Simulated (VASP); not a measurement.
Here is a VASP 6.6.1 calculation.

Contents of INCAR:

```
SYSTEM = Sr
PREC = Accurate
ENCUT = 500
EDIFF = 1E-6
ISMEAR = -1
SIGMA = 0.05
LREAL = .False.
LASPH = .True.
NELM = 120
ALGO = Normal
ISIF = 2
LWAVE = .False.
LCHARG = .False.
GGA = PS
NBANDS = 11
GGA_COMPAT = .False.
```

KPOINTS

```
Automatic mesh
0
Gamma
  11 11 11
  0 0 0
```

POSCAR

```
Sr
1.0
    0.0000000000      2.4971308193      2.4971308193
    2.4971308193      0.0000000000      2.4971308193
    2.4971308193      2.4971308193      0.0000000000
Sr
1
Direct
    0.0000000000      0.0000000000      0.0000000000
```

Potentials or basis: VASP PAW PBE potentials, release 64 (Sr_sv).

Command:

```console
$ cat potpaw_PBE.64/Sr_sv/POTCAR > POTCAR
$ mpirun -np 1 vasp_std > vasp.out
```

**Question.** Predict the pressure.

**Answer.** 13.6 GPa.

**Question.** Predict the band gap on the k mesh.

**Answer.** Zero (bands 5 and 6 overlap by 0.50 eV).

Caveat: the cell stands under pressure; the PAW data sets were made with another functional, which shifts forces and pressure a little.

Timing: the PBEsol single point behind this needed 20 s (wall time) on one MPI rank of Intel Xeon 8481C. The host was shared with other jobs.
